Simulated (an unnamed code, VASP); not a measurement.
ScGaSe: VASP beside the unnamed code

```
CELL_PARAMETERS angstrom
4.10614 0.00000 0.00000
0.00000 4.10614 0.00000
0.00000 0.00000 4.99817
ATOMIC_POSITIONS crystal
Sc 0.50000 0.50000 0.00000
Ga 0.00000 0.00000 0.00000
Se 0.50000 0.50000 0.50000
```

Alike in both runs: functional PBE; k mesh 12 × 12 × 10; occupations gaussian, width 0.1 eV; no spin polarisation.

The unnamed code relaxed the structure, and its values are those at the end. VASP's run is a single point on that final structure, the one shown.

```csv
,VASP,unnamed code
version,VASP 6.6.1,unnamed code
potentials or method,"VASP PAW PBE potentials, release 64 (Sc_sv, Ga_d, Se)","scalar-relativistic, plane waves, PAW"
plane-wave cutoff (eV),520,420
valence electrons in the cell,30,40
```

The unnamed code gave:

```
gap on the k mesh at the Fermi level (eV) : none
pressure (GPa)                            : 0.0
```

Q: What did VASP give for the same quantities?

A: gap on the k mesh at the Fermi level (eV): none; pressure (GPa): 0.1.

A gap of «none» marks a metal or a gap that the smearing closes. VASP's potentials hold 30 valence electrons a cell and the unnamed code's 40, so a difference there can come from the potentials and not from the codes.

Time and hardware:

- unnamed code: 116 s of wall time on 1 thread of an Intel Xeon at 2.5 GHz (Skylake/Cascade Lake), started by `dft run input.yaml --threads 1 --pin off --max-ram 2560MiB --backend cpu --events-out ev --progress --plain --runs-dir out`.

Each time is that of a single run on a shared host, so it is rough. The unnamed code's time covers its whole relaxation, of 3 steps. The unnamed code was a development build. These times show the scale of the cost.
